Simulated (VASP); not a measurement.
# VSn7O16 (a cell with a defect) in VASP: single point with PBE

Aim: the single point of VSn7O16 (a cell with a defect) with PBE.

All numbers are computed with VASP 6.6.1; they aren't measurements. Logs are shortened: lines on timing, memory, paths and dates and some standing lists are left out, and cuts for length are marked.

### Step 1. The cell of the first run

The cell holds a defect, 24 atoms: a = 7.420 Å, b = 7.420 Å, c = 7.420 Å, α = 100.63°, β = 100.63°, γ = 129.13°.

### Step 2. Single point, PBE, collinear spin, ferromagnetic start

INCAR reads:

```
  PREC = Accurate
  ENCUT = 520
  EDIFF = 1E-6
  ISMEAR = -1
  SIGMA = 0.01
  LREAL = Auto
  LASPH = True
  NELM = 150
  ALGO = Normal
  ISIF = 2
  LWAVE = False
  LCHARG = False
  ISPIN = 2
  MAGMOM = 1 0 0 0 0 0 0 0 0 0 0 0 0 0 0 0 0 0 0 0 0 0 0 0
  LORBIT = 11
  LMAXMIX = 4
  GGA = PE
  NBANDS = 126
  KPAR = 4
```

KPOINTS reads:

```
regular mesh
0
Gamma
  4 4 4
```

POSCAR reads:

```
VSn7O16
1.0
   -4.7380000000      4.7380000000      3.1865000000
    4.7380000000     -4.7380000000      3.1865000000
    4.7380000000      4.7380000000     -3.1865000000
V Sn O
1 7 16
Direct
    0.0009092819      0.0009092819      0.0000000000
    0.5006988452      0.5006988452      0.0000000000
    0.5007588631      0.0007588631      0.5000000000
    0.0007588631      0.5007588631      0.5000000000
    0.5009101380      0.5009101380      0.5001172469
    0.0007928911      0.0007928911      0.4998827531
    0.0006729341      0.5008741173      0.0000000000
    0.5008741173      0.0006729341      0.0000000000
    0.1471894978      0.1471894978      0.2926694556
    0.6544733028      0.6544733028      0.3074342540
    0.6481298885      0.1585254643      0.8051797962
    0.1585254643      0.6481298885      0.8051797962
    0.6533025210      0.3482266510      0.5000060569
    0.1532964641      0.8482205941      0.4999939431
    0.1425622380      0.3305476830      0.0000000000
    0.6710916324      0.8590327146      0.0000000000
    0.3470390488      0.3470390488      0.6925657460
    0.8545200422      0.8545200422      0.7073305444
    0.8429500923      0.3533456681      0.1948202038
    0.3533456681      0.8429500923      0.1948202038
    0.3482266510      0.6533025210      0.5000060569
    0.8482205941      0.1532964641      0.4999939431
    0.8590327146      0.6710916324      0.0000000000
    0.3305476830      0.1425622380      0.0000000000
```

Potentials or basis: VASP PAW PBE potentials, release 64 (V_sv, Sn_d, O).

Command:

```bash
$ cat potpaw_PBE.64/V_sv/POTCAR potpaw_PBE.64/Sn_d/POTCAR potpaw_PBE.64/O/POTCAR > POTCAR
$ mpirun -np 4 vasp_std > vasp.out
```

OUTCAR:

```text
PREC = Accurate
   ENCUT = 520
   EDIFF = 1E-6
   ISMEAR = -1
   LREAL = Auto
   LASPH = True
   NELM = 150
   ISIF = 2
   ISPIN = 2
   LORBIT = 11
   GGA = PE

 ion  position               nearest neighbor table
   1  0.001  0.001  0.000-  15 1.96  24 1.96  23 1.96  16 1.96   9 1.96  18 1.96   2 3.19   2 3.19

   2  0.501  0.501  0.000-  10 2.06  17 2.06  15 2.10  24 2.10  23 2.10  16 2.10   1 3.19   1 3.19
                             7 3.71   8 3.71   6 3.71   5 3.71   5 3.71   6 3.71   8 3.71   7 3.71
   3  0.501  0.001  0.500-  11 2.05  20 2.05  21 2.06  14 2.06  22 2.06  13 2.06   4 3.19   4 3.19
                             5 3.71   6 3.71   7 3.71   8 3.71   7 3.71   8 3.71   6 3.71   5 3.71
   4  0.001  0.501  0.500-  12 2.05  19 2.05  13 2.06  22 2.06  14 2.06  21 2.06   3 3.19   3 3.19
                             5 3.71   6 3.71   8 3.71   7 3.71   8 3.71   7 3.71   6 3.71   5 3.71
   5  0.501  0.501  0.500-  13 2.04  21 2.04  17 2.05  10 2.05  18 2.11   9 2.11   6 3.19   6 3.19
                             2 3.71   3 3.71   4 3.71   4 3.71   3 3.71   2 3.71
   6  0.001  0.001  0.500-  14 2.04  22 2.04  10 2.05  17 2.05   9 2.11  18 2.11   5 3.19   5 3.19
                             2 3.71   3 3.71   4 3.71   3 3.71   4 3.71   2 3.71
   7  0.001  0.501  0.000-  12 2.06  20 2.06  19 2.06  11 2.06  23 2.09  15 2.09   8 3.19   8 3.19
                             2 3.71   4 3.71   3 3.71   4 3.71   3 3.71   2 3.71
   8  0.501  0.001  0.000-  11 2.06  19 2.06  20 2.06  12 2.06  16 2.09  24 2.09   7 3.19   7 3.19
                             2 3.71   3 3.71   4 3.71   3 3.71   4 3.71   2 3.71
   9  0.147  0.147  0.293-   1 1.96   6 2.11   5 2.11
  10  0.654  0.654  0.307-   6 2.05   5 2.05   2 2.06
  11  0.648  0.159  0.805-   3 2.05   8 2.06   7 2.06
  12  0.159  0.648  0.805-   4 2.05   7 2.06   8 2.06
  13  0.653  0.348  0.500-   5 2.04   4 2.06   3 2.06
  14  0.153  0.848  0.500-   6 2.04   3 2.06   4 2.06
[... 8 lines left out ...]
  23  0.859  0.671  0.000-   1 1.96   7 2.09   2 2.10
  24  0.331  0.143  0.000-   1 1.96   8 2.09   2 2.10

  LATTYP: Found a body centered tetragonal cell.
 ALAT       =     9.4760000000
 C/A-ratio  =     0.6725411566

  Lattice vectors:

 A1 = (  -4.7380000000,   4.7380000000,   3.1865000000)
 A2 = (   4.7380000000,  -4.7380000000,   3.1865000000)
 A3 = (   4.7380000000,   4.7380000000,  -3.1865000000)

Analysis of symmetry for initial positions (statically):
=====================================================================
 Subroutine PRICEL returns:
 Original cell was already a primitive cell.

 Routine SETGRP: Setting up the symmetry group for a
 body centered tetragonal supercell.

 Subroutine GETGRP returns: Found  4 space group operations
 (whereof  4 operations were pure point group operations)
 out of a pool of 16 trial point group operations.

The static configuration has the point symmetry C_2v.
[... 210 lines left out ...]

  energy without entropy =     -155.90594455  energy(sigma->0) =     -155.90594534

 E-fermi :   7.2814     XC(G=0): -11.2000

 val. band max:        7.1800501447   @ k =   0.2500   0.2500   0.2500
 cond. band min:       7.3598249587   @ k =   0.0000   0.0000   0.0000
 fundamental gap:      0.1797748140
 Fermi energy:         7.2814144216

 spin component 1

 k-point     1 :       0.0000    0.0000    0.0000
  band No.  band energies     occupation
      1     -58.6934      1.00000
      2     -32.6624      1.00000
      3     -32.4542      1.00000
      4     -32.3414      1.00000
      5     -15.4181      1.00000
      6     -15.4001      1.00000
[... 2113 lines left out ...]
    114      11.1999      0.00000
    115      11.7117      0.00000
 Fermi energy:         7.2814144216

 spin component 2

 k-point     1 :       0.0000    0.0000    0.0000
  band No.  band energies     occupation
      1     -57.7104      1.00000
      2     -32.2320      1.00000
      3     -31.2842      1.00000
      4     -31.0249      1.00000
      5     -15.4155      1.00000
      6     -15.4002      1.00000
[... 2113 lines left out ...]
    114      11.2808      0.00000
    115      11.7169      0.00000
 [bands above 115 left out]

------------------------ aborting loop because EDIFF is reached ----------------------------------------

  FORCE on cell =-STRESS in cart. coord.  units (eV):
  Direction    XX          YY          ZZ          XY          YZ          ZX
  --------------------------------------------------------------------------------------
  -------------------------------------------------------------------------------------
  Total        9.9802633      9.9802633     12.6520982     -0.0338788      0.0000000      0.0000000
  in kB       55.8841375     55.8841375     70.8449845     -0.1897034      0.0000000      0.0000000
  external PRESSURE =      60.8710865 kB  Pullay stress =       0.0000000 kB

 VOLUME and BASIS-vectors are now :
 -----------------------------------------------------------------------------
  energy-cutoff  :      520.00
  volume of cell :      286.13
      direct lattice vectors                 reciprocal lattice vectors
    -4.738000000  4.738000000  3.186500000     0.000000000  0.105529759  0.156911972
     4.738000000 -4.738000000  3.186500000     0.105529759  0.000000000  0.156911972
     4.738000000  4.738000000 -3.186500000     0.105529759  0.105529759  0.000000000

 POSITION                                       TOTAL-FORCE (eV/Angst)
 -----------------------------------------------------------------------------------
      0.00000      0.00000      0.00579         0.000000      0.000000     -0.009824
      0.00000      0.00000      3.19095         0.000000      0.000000      0.013531
      0.00000      4.73800      0.00484         0.000000      0.000000      0.001449
      4.73800      0.00000      0.00484         0.000000      0.000000      0.001449
      2.36956      2.36956      1.59868         0.000204      0.000204     -0.002782
      2.36844      2.36844     -1.58782        -0.000204     -0.000204     -0.002782
[... 16 lines left out ...]
     -0.89046      0.89046      4.87574        -0.000764      0.000764     -0.011753
     -0.89068      0.89068      1.50756        -0.010217      0.010217      0.001593
 -----------------------------------------------------------------------------------
    total drift:                                0.000002      0.000002     -0.001980

  FREE ENERGIE OF THE ION-ELECTRON SYSTEM (eV)
  ---------------------------------------------------
  free  energy   TOTEN  =      -155.9059461387 eV

  energy  without entropy=     -155.9059445496  energy(sigma->0) =     -155.90594534

 total charge

# of ion       s       p       d       tot
------------------------------------------
    1        2.266   6.302   2.793  11.361
    2        0.902   1.022  10.333  12.257
    3        0.881   1.097  10.385  12.363
    4        0.881   1.097  10.385  12.363
    5        0.885   1.074  10.365  12.324
    6        0.885   1.074  10.365  12.324
[... 16 lines left out ...]
   23        1.564   3.471   0.000   5.035
   24        1.564   3.471   0.000   5.035
--------------------------------------------------
tot         33.468  69.772  75.346 178.587

 magnetization (x)

# of ion       s       p       d       tot
------------------------------------------
    1        0.009   0.009   0.944   0.963
    2        0.029   0.010   0.002   0.041
    3        0.000   0.000   0.000   0.000
    4        0.000   0.000   0.000   0.000
    5        0.001   0.001  -0.000   0.002
    6        0.001   0.001  -0.000   0.002
[... 16 lines left out ...]
   23       -0.001  -0.014   0.000  -0.015
   24       -0.001  -0.014   0.000  -0.015
--------------------------------------------------
tot          0.051  -0.050   0.948   0.949
```

OSZICAR:

```text
N       E                     dE             d eps       ncg     rms          rms(c)
DAV:   1     0.373642782323E+04    0.37364E+04   -0.89043E+04 10222   0.254E+03
DAV:   2     0.762812517532E+03   -0.29736E+04   -0.28063E+04  9144   0.814E+02
DAV:   3    -0.828766667601E+02   -0.84569E+03   -0.77965E+03  9810   0.311E+02
[... 13 lines left out ...]
DAV:  17    -0.155905835756E+03   -0.32572E-03   -0.12331E-03 12224   0.233E-01    0.123E-01
DAV:  18    -0.155905938113E+03   -0.10236E-03   -0.36807E-04 10680   0.117E-01    0.613E-02
DAV:  19    -0.155905950766E+03   -0.12653E-04   -0.96980E-05 11376   0.448E-02    0.244E-02
DAV:  20    -0.155905946842E+03    0.39238E-05   -0.15507E-05 10424   0.272E-02    0.202E-02
DAV:  21    -0.155905945787E+03    0.10550E-05   -0.41705E-06  8832   0.919E-03    0.160E-02
DAV:  22    -0.155905946139E+03   -0.35149E-06   -0.10212E-06  6218   0.734E-03
   1 F= -.15590595E+03 E0= -.15590595E+03  d E =-.158912E-05  mag=     0.9996
```

stdout:

```text
POSCAR found type information on POSCAR V SnO
 POSCAR found :  3 types and      24 ions
 scaLAPACK will be used
 LDA part: xc-table for (Slater+PW92), standard interpolation
 POSCAR, INCAR and KPOINTS ok, starting setup
 FFT: planning ... GRIDC
 FFT: planning ... GRID_SOFT
 FFT: planning ... GRID
 WAVECAR not read
 entering main loop
```

Run time: 11 min. Hardware: 4 MPI ranks of Intel Xeon 6975P-C (Granite Rapids), shared host; peak memory 1.1 GiB.

Results:

```
Free energy                                           : -155.9059 eV
Pressure                                              : 6.1 GPa
Largest force                                         : 0.033 eV/Å
Band gap on the k mesh                                : 0.18 eV
Net moment                                            : 1.00 μB per cell
Site moments                                          : V +0.96; Sn +0.04, +0.00, +0.01 (each value once); O -0.02, +0.01, +0.00, -0.00, -0.01 (each value once) μB
Valence electrons inside the program's atomic spheres : V 11.36; Sn 12.26, 12.36, 12.32 (each value once); O 5.03, 5.07, 5.08, 5.04 (each value once)
```

Forces in eV/Å, atoms in the order of the input:
```
V    0.000  0.000 -0.010
Sn   0.000  0.000  0.014
Sn   0.000  0.000  0.001
Sn   0.000  0.000  0.001
Sn   0.000  0.000 -0.003
Sn   0.000  0.000 -0.003
Sn  -0.011  0.011 -0.002
Sn   0.011 -0.011 -0.002
O   -0.003 -0.003  0.003
O   -0.024 -0.024  0.001
O   -0.005 -0.014  0.003
O   -0.014 -0.005  0.003
O    0.010 -0.009  0.000
O    0.009 -0.010  0.000
O    0.010 -0.010  0.002
O    0.001 -0.001 -0.012
O    0.024  0.024  0.001
O    0.003  0.003  0.003
O    0.014  0.005  0.003
O    0.005  0.014  0.003
O   -0.009  0.010  0.000
O   -0.010  0.009  0.000
O   -0.001  0.001 -0.012
O   -0.010  0.010  0.002
```

Stress tensor (GPa, compression positive):
```
 5.59 -0.02  0.00
-0.02  5.59  0.00
 0.00  0.00  7.08
```

Levels at points of the mesh, in eV from the valence-band top:
Spin up:
```
           k point  band 102  band 103  band 104  band 105  band 106  band 107
(0.00, 0.00, 0.00)     -2.05     -1.35     -0.31      0.18      0.71      0.84
(0.50, 0.00, 0.00)     -1.92     -1.73      0.00      0.51      0.80      2.50
(0.50, 0.50, 0.00)     -1.94     -1.71     -0.28      0.69      0.81      1.79
(0.00, 0.00, 0.50)     -1.92     -1.74     -0.41      0.65      0.82      1.49
(0.50, 0.50, 0.50)     -1.97     -1.82     -0.37      0.64      0.71      2.30
```
Spin down:
| k point | band 99 | band 100 | band 101 | band 102 | band 103 | band 104 | band 105 | band 106 | band 107 | band 108 |
| --- | --- | --- | --- | --- | --- | --- | --- | --- | --- | --- |
| (0.00, 0.00, 0.00) | -2.12 | -2.08 | -2.07 | -2.07 | -1.37 | 0.19 | 1.24 | 1.34 | 1.36 | 2.59 |
| (0.50, 0.00, 0.00) | -2.17 | -2.09 | -2.06 | -1.94 | -1.76 | 1.04 | 1.33 | 1.92 | 2.72 | 2.74 |
| (0.50, 0.50, 0.00) | -2.40 | -2.37 | -2.15 | -1.95 | -1.74 | 1.20 | 1.33 | 1.33 | 1.79 | 2.39 |
| (0.00, 0.00, 0.50) | -2.28 | -2.26 | -2.10 | -1.93 | -1.77 | 1.20 | 1.27 | 1.34 | 1.66 | 1.87 |
| (0.50, 0.50, 0.50) | -2.28 | -2.16 | -1.99 | -1.99 | -1.85 | 1.19 | 1.22 | 1.30 | 2.86 | 2.92 |

Caveat: spin-orbit coupling is left out, which moves the levels of the heavy elements.
